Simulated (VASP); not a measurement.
A run of VASP 6.6.1 is set up as follows.

File POSCAR:

```
BAs
1.0
    3.3658164764      0.0000000000      0.0000000000
   -1.6829082382      2.9148825731      0.0000000000
    0.0000000000      0.0000000000      8.6890772817
B As
2 2
Direct
    0.3333333333      0.6666666667      0.2500000000
    0.6666666667      0.3333333333      0.7500000000
    0.3333333333      0.6666666667      0.7500000000
    0.6666666667      0.3333333333      0.2500000000
```

Contents of INCAR.step1:

```
SYSTEM = BAs
  PREC = Accurate
  ENCUT = 520
  ISMEAR = 0
  SIGMA = 0.02
  LREAL = .FALSE.
  LASPH = .TRUE.
  NELM = 60
  NBANDS = 16
  GGA = PE
  ALGO = Normal
  EDIFF = 1E-4
  LWAVE = .TRUE.
  LCHARG = .FALSE.
```

The input INCAR.step2:

```
SYSTEM = BAs
  PREC = Accurate
  ENCUT = 520
  EDIFF = 1E-7
  ISMEAR = 0
  SIGMA = 0.02
  LREAL = .FALSE.
  LASPH = .TRUE.
  NELM = 60
  ALGO = Normal
  ISIF = 2
  LWAVE = .FALSE.
  LCHARG = .TRUE.
  METAGGA = R2SCAN
  LMIXTAU = .TRUE.
  LELF = .TRUE.
  LVHAR = .TRUE.
  NBANDS = 16
  ISTART = 1
```

Contents of KPOINTS:

```
regular mesh
0
G
  12 12 4
  0 0 0
```

Potentials or basis: VASP PAW PBE potentials, release 64 (B, As).

Command:

```sh
$ cat potpaw_PBE.64/B/POTCAR potpaw_PBE.64/As/POTCAR > POTCAR
$ cp INCAR.step1 INCAR
$ mpirun -np 1 vasp_std > vasp.out
$ cp INCAR.step2 INCAR
$ mpirun -np 1 vasp_std > vasp.out
```

(1) Estimate the pressure.

(2) What does it give for the band gap on the k mesh?

## Answers

(1) 0.2 GPa.

(2) 0.95 eV.

Caveat: the PAW data sets were made with another functional, which shifts forces and pressure a little.

Time and hardware: the r2SCAN single point behind this (4 atoms in its input) took 9.9 min on one MPI rank of Intel Xeon Platinum 8175M (Skylake/Cascade Lake). The host was shared with other jobs.
